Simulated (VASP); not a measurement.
Runs of VASP 6.6.1 on Si. The structure is that of space group P6_3/mmc (No. 194), or close to it. The cells are those of the table. This isn't the form of Si at room conditions, which is diamond.

```csv
cell,gap on the mesh (eV),pressure (GPa),largest force (eV/Å)
"a = 4.138, b = 4.138, c = 6.333 Å, angles 90.0, 90.0, 120.0°, 4 atoms",none,-9.8,0.57
"a = 4.138, b = 4.138, c = 5.826 Å, angles 90.0, 90.0, 120.0°, 4 atoms",none,(b),2.19
"a = 3.985, b = 3.985, c = 6.079 Å, angles 90.0, 90.0, 120.0°, 4 atoms",none,-2.6,0.97
"a = 3.985, b = 3.985, c = 6.839 Å, angles 90.0, 90.0, 120.0°, 4 atoms",(a),-10.4,0.07
"a = 3.985, b = 3.985, c = 5.826 Å, angles 90.0, 90.0, 120.0°, 4 atoms",none,2.5,1.95
"a = 4.138, b = 4.138, c = 6.586 Å, angles 90.0, 90.0, 120.0°, 4 atoms",0.10,-11.8,0.23
"a = 4.138, b = 4.138, c = 6.079 Å, angles 90.0, 90.0, 120.0°, 4 atoms",none,-6.7,1.20
"a = 3.831, b = 3.831, c = 6.839 Å, angles 90.0, 90.0, 120.0°, 4 atoms",0.43,(d),0.36
"a = 3.831, b = 3.831, c = 6.586 Å, angles 90.0, 90.0, 120.0°, 4 atoms",0.52,-3.5,0.28
"a = 3.985, b = 3.985, c = 6.333 Å, angles 90.0, 90.0, 120.0°, 4 atoms",0.28,(c),0.37
"a = 3.985, b = 3.985, c = 6.586 Å, angles 90.0, 90.0, 120.0°, 4 atoms",0.52,-8.7,0.05
```

Alike in all rows: task single point; level PBEsol; potentials or basis VASP PAW PBE potentials, release 64 (Si); no spin polarisation; k mesh 12 × 12 × 6; cutoff (eV) 520; smearing gaussian 0.03 eV.

Q: Fill in the values left out.

A: (a) 0.53; (b) -2.3; (c) -6.2; (d) -5.8.

Caveats: the PAW data sets were made with another functional, which shifts forces and pressure a little; semilocal functionals underestimate gaps, and a narrow one can read as zero (at least some runs); the stress differs along the axes, from -14 to -2 GPa (at least some runs); the cell stands under tension (at least some runs); the stress differs along the axes, from -14 to 21 GPa (at least some runs); the stress differs along the axes, from -9 to 9 GPa (at least some runs); the stress differs along the axes, from -14 to -9 GPa (at least some runs).

A k mesh can miss the band edges.

A gap of «none» marks levels without a gap at the run's occupations.

Cost: 11 timed runs behind this (PBEsol single point; inputs of 4 atoms) took 45 to 76 s of wall time each (median 53 s), on one MPI rank of Intel Xeon Platinum 8559C (Emerald Rapids). Launch command: `mpirun -np 1 vasp_std > vasp.out`. The hosts were shared, so the times are rough.
